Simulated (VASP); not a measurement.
## Fe2O (antifluorite type): single point with PBE

Crystal: Fe2O (antifluorite type).

```
Fe O
1.0
     0.00000    2.41639    2.41639
     2.41639    0.00000    2.41639
     2.41639    2.41639    0.00000
Fe O
2 1
Direct
  0.25000 0.25000 0.25000
  0.75000 0.75000 0.75000
  0.00000 0.00000 0.00000
```

```yaml
Program: VASP 6.6.1
Task: single point
Functional: PBE
Potentials_or_basis: VASP PAW PBE potentials, release 64 (Fe, O)
Cutoff: 520 eV
k_mesh: 13 × 13 × 13
Occupations: fermi-dirac, width 0.0612256 eV
Spin: no spin polarisation
Dipole_correction: no
Further_INCAR_settings: ALGO = Normal; EDIFF = 1e-06; NBANDS = 18
```

The pressure is 9.6 GPa and the band gap on the k mesh is zero (band 11 reaches 7.96 eV, above the bottom of band 12 at 6.87 eV).

Levels at points of the mesh, in eV from the Fermi level:
| k point | band 7 | band 8 | band 9 | band 10 | band 11 | band 12 | band 13 | band 14 | band 15 | band 16 |
| --- | --- | --- | --- | --- | --- | --- | --- | --- | --- | --- |
| (0.00, 0.00, 0.00) | -3.28 | 0.43 | 0.43 | 0.43 | 0.43 | 0.43 | 0.43 | 1.43 | 1.43 | 9.49 |

Wall time 41 s on 1 thread of Intel Xeon 6975P-C, with other jobs on the host, peak memory 0.18 GiB.

Caveat: the run has no spin polarisation. With open d or f shells a metallic result of PBE can be an artefact of self-interaction; +U or a hybrid may open a gap.
